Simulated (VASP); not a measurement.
# BN in VASP: single point with PBE+D3(BJ)

Aim: the single point of BN with PBE+D3(BJ).

Everything below comes from runs of VASP 6.6.1. Logs are shortened: lines on timing, memory, paths and dates and some standing lists are left out, and cuts for length are marked.

## Step 1: The cell of the first run

The cell holds a slab with vacuum, 4 atoms: a = 2.504 Å, b = 2.504 Å, c = 23.331 Å, α = 90.00°, β = 90.00°, γ = 120.00°.

## Step 2: Single point, PBE+D3(BJ)

Contents of INCAR:

```
SYSTEM = BN
PREC = Accurate
ENCUT = 520
EDIFF = 1E-6
ISMEAR = 0
SIGMA = 0.05
LREAL = .FALSE.
LASPH = .TRUE.
NELM = 120
ALGO = Normal
ISIF = 2
LWAVE = .FALSE.
LCHARG = .FALSE.
LDIPOL = .TRUE.
IDIPOL = 3
DIPOL = 0.5 0.5 0.500
GGA = PE
IVDW = 12
NBANDS = 16
GGA_COMPAT = .FALSE.
NELMDL = -8
```

Contents of KPOINTS:

```
Automatic mesh
0
G
  48 48 1
  0 0 0
```

Contents of POSCAR:

```
BN
1.0
    2.5039917000      0.0000000000      0.0000000000
   -1.2519958500      2.1685204300      0.0000000000
    0.0000000000      0.0000000000     23.3305999855
B N
2 2
Direct
    0.6666666672      0.3333333328      0.4286216388
    0.3333333328      0.6666666656      0.5713783612
    0.3333333328      0.6666666656      0.4286216388
    0.6666666672      0.3333333328      0.5713783612
```

Potentials or basis: VASP PAW PBE potentials, release 64 (B, N).

On the command line:

```bash
> cat potpaw_PBE.64/B/POTCAR potpaw_PBE.64/N/POTCAR > POTCAR
> mpirun -np 1 vasp_std > vasp.out
```

OUTCAR:

```text
SYSTEM = BN
   PREC = Accurate
   ENCUT = 520
   EDIFF = 1E-6
   ISMEAR = 0
   LREAL = .FALSE.
   LASPH = .TRUE.
   NELM = 120
   ISIF = 2
   GGA = PE
   IVDW = 12
   NELMDL = -8
 IVDW          = 12

 ion  position               nearest neighbor table
   1  0.667  0.333  0.429-   3 1.45   3 1.45   3 1.45
   2  0.333  0.667  0.571-   4 1.45   4 1.45   4 1.45
   3  0.333  0.667  0.429-   1 1.45   1 1.45   1 1.45
   4  0.667  0.333  0.571-   2 1.45   2 1.45   2 1.45

  LATTYP: Found a hexagonal cell.
 ALAT       =     2.5039917000
 C/A-ratio  =     9.3173631468

  Lattice vectors:

 A1 = (   2.5039917000,   0.0000000000,   0.0000000000)
 A2 = (  -1.2519958500,   2.1685204300,   0.0000000000)
 A3 = (   0.0000000000,   0.0000000000,  23.3305999855)

Analysis of symmetry for initial positions (statically):
=====================================================================
 Subroutine PRICEL returns:
 Original cell was already a primitive cell.

 Routine SETGRP: Setting up the symmetry group for a
 hexagonal supercell.

 Subroutine GETGRP returns: Found 12 space group operations
 (whereof 12 operations were pure point group operations)
 out of a pool of 24 trial point group operations.

The static configuration has the point symmetry D_3d.

Analysis of symmetry for dynamics (positions and initial velocities):
=====================================================================
 Subroutine PRICEL returns:
 Original cell was already a primitive cell.

 Routine SETGRP: Setting up the symmetry group for a
 hexagonal supercell.

 Subroutine GETGRP returns: Found 12 space group operations
 (whereof 12 operations were pure point group operations)
 out of a pool of 24 trial point group operations.

The dynamic configuration has the point symmetry D_3d.

 Subroutine INISYM returns: Found 12 space group operations
 (whereof 12 operations are pure point group operations),
 and found     1 'primitive' translations

----------------------------------------------------------------------------------------

                                     Primitive cell

  volume of cell :     126.6842

  direct lattice vectors                    reciprocal lattice vectors
     2.503991700  0.000000000  0.000000000     0.399362346  0.230571957  0.000000000
    -1.251995850  2.168520430  0.000000000     0.000000000  0.461143915  0.000000000
     0.000000000  0.000000000 23.330599986     0.000000000  0.000000000  0.042862164
[... 96 lines left out ...]
   POTIM  = 0.5000    time-step for ionic-motion
   TEBEG  =    0.0;   TEEND  =   0.0 temperature during run
   PSTRESS=    0.0 pullay stress
   NELECT =      16.0000    total number of electrons
   NUPDOWN=      -1.0000    fix difference up-down
   EMIN   =  10.00;   EMAX   =-10.00  energy-range for DOS
   EFERMI =   0.00;   METHOD = LEGACY
   ISMEAR =     0;   SIGMA  =   0.05  broadening in eV -4-tet -1-fermi 0-gaus
   EFERMI_NEDOS =   21; number of points for ismear=-14 and -15
   IALGO  =     38    algorithm
   IMIX   =      4    mixing-type and parameters
     AMIX     =   0.40;   BMIX     =  1.00
     AMIX_MAG =   1.60;   BMIX_MAG =  1.00
  volume/ion in A,a.u.               =      31.67       213.73
  Fermi-wavevector in a.u.,A,eV,Ry     =   0.821374  1.552171  9.179232  0.674655
  Thomas-Fermi vector in A             =   1.932521
   LORBIT       =      0    0 simple, 1 ext, 2 COOP (PROOUT), +10 PAW based schemes
   GGA     = PE    functional components
   LHFCALC =     F    Hartree Fock is set to
   AEXX    =    0.0000 exact exchange contribution
   IVDW    =    12    specifies the selected vdW correction
   LEPSILON=     F    determine dielectric tensor
   LRPA    =     F    only Hartree local field effects (RPA)
 non-spin polarized calculation
 Gauss-broadening in eV      SIGMA  =   0.05
  energy-cutoff  :      520.00
  volume of cell :      126.68
 maximum number of plane-waves:      3448
 NGX is ok and might be reduce to    20

 number of electron      15.9999999 magnetization

 dipolmoment           0.000000      0.000000      0.000000 electrons x Angstroem

 Free energy of the ion-electron system (eV)
  ---------------------------------------------------
  ext. energy  EPLUGINS =         0.00000000
  ---------------------------------------------------
  free energy    TOTEN  =       -35.17668405 eV

  energy without entropy =      -35.17668405  energy(sigma->0) =      -35.17668405

 E-fermi :  -3.2451     XC(G=0):  -3.2621

 val. band max:       -3.5142274671   @ k =   0.3333   0.3125   0.0000
 cond. band min:       0.9613184140   @ k =   0.5000   0.0000   0.0000
 fundamental gap:      4.4755458811
 Fermi energy:        -3.2450823387

 k-point     1 :       0.0000    0.0000    0.0000
  band No.  band energies     occupation
      1     -21.2579      2.00000
      2     -21.1138      2.00000
      3      -9.2716      2.00000
      4      -8.2382      2.00000
      5      -4.8589      2.00000
      6      -4.8589      2.00000
[... 433 lines left out ...]
      3     -12.3819      2.00000
      4     -12.3493      2.00000
      5      -7.6537      2.00000
      6      -7.6221      2.00000
[... 8 lines left out ...]
     15       9.6703      0.00000
     16       9.8913      0.00000

 [... further k-points ...]

------------------------ aborting loop because EDIFF is reached ----------------------------------------

 vacuum level on the upper side and lower side of the slab       (xc-potential included)        -0.231        -0.231

 Edisp (eV)   -0.42491

 E8    (eV) :    -0.1311

  FORCE on cell =-STRESS in cart. coord.  units (eV):
  Direction    XX          YY          ZZ          XY          YZ          ZX
  --------------------------------------------------------------------------------------
  -------------------------------------------------------------------------------------
  Total       0.40260     0.40260    -0.01320     0.00000     0.00000     0.00000
  in kB       5.09165     5.09165    -0.16698     0.00000     0.00000     0.00000
  external pressure =        3.34 kB  Pullay stress =        0.00 kB

 VOLUME and BASIS-vectors are now :
 -----------------------------------------------------------------------------
  energy-cutoff  :      520.00
  volume of cell :      126.68
      direct lattice vectors                 reciprocal lattice vectors
     2.503991700  0.000000000  0.000000000     0.399362346  0.230571957  0.000000000
    -1.251995850  2.168520430  0.000000000     0.000000000  0.461143915  0.000000000
     0.000000000  0.000000000 23.330599986     0.000000000  0.000000000  0.042862164

 POSITION                                       TOTAL-FORCE (eV/Angst)
 -----------------------------------------------------------------------------------
      1.25200      0.72284     10.00000         0.000000     -0.000000      0.019223
      0.00000      1.44568     13.33060        -0.000000     -0.000000     -0.019223
      0.00000      1.44568     10.00000         0.000000     -0.000000     -0.026729
      1.25200      0.72284     13.33060        -0.000000      0.000000      0.026729
 -----------------------------------------------------------------------------------
    total drift:                               -0.000001      0.000002     -0.000000

  FREE ENERGIE OF THE ION-ELECTRON SYSTEM (eV)
  ---------------------------------------------------
  free  energy   TOTEN  =       -35.6015967952 eV

  energy  without entropy=      -35.6015967952  energy(sigma->0) =      -35.60159680

 vacuum level on the upper side and lower side of the slab         2.124         2.124
```

It took 18 min on 1 thread of Oxide Virtual Turin-like, shared host; peak memory 0.48 GiB.

Results:

```yaml
Free_energy: -35.6016 eV
Largest_force: 0.027 eV/Å
Band_gap_on_the_k_mesh: 4.48 eV (least direct gap 4.68 eV)
Dispersion_energy_per_atom: -0.106 eV
```

Forces on the atoms (eV/Å):
```
B    0.000  0.000  0.019
B    0.000  0.000 -0.019
N    0.000  0.000 -0.027
N    0.000  0.000  0.027
```

Levels at points of the mesh, in eV from the valence-band top:
| k point | band 4 | band 5 | band 6 | band 7 | band 8 | band 9 | band 10 | band 11 | band 12 | band 13 |
| --- | --- | --- | --- | --- | --- | --- | --- | --- | --- | --- |
| (0.00, 0.00, 0.00) | -4.72 | -1.34 | -1.34 | -1.33 | -1.33 | 4.80 | 5.28 | 5.89 | 6.68 | 6.91 |
| (0.50, 0.00, 0.00) | -8.88 | -4.15 | -4.12 | -1.18 | -0.67 | 4.48 | 5.15 | 9.67 | 9.90 | 12.57 |
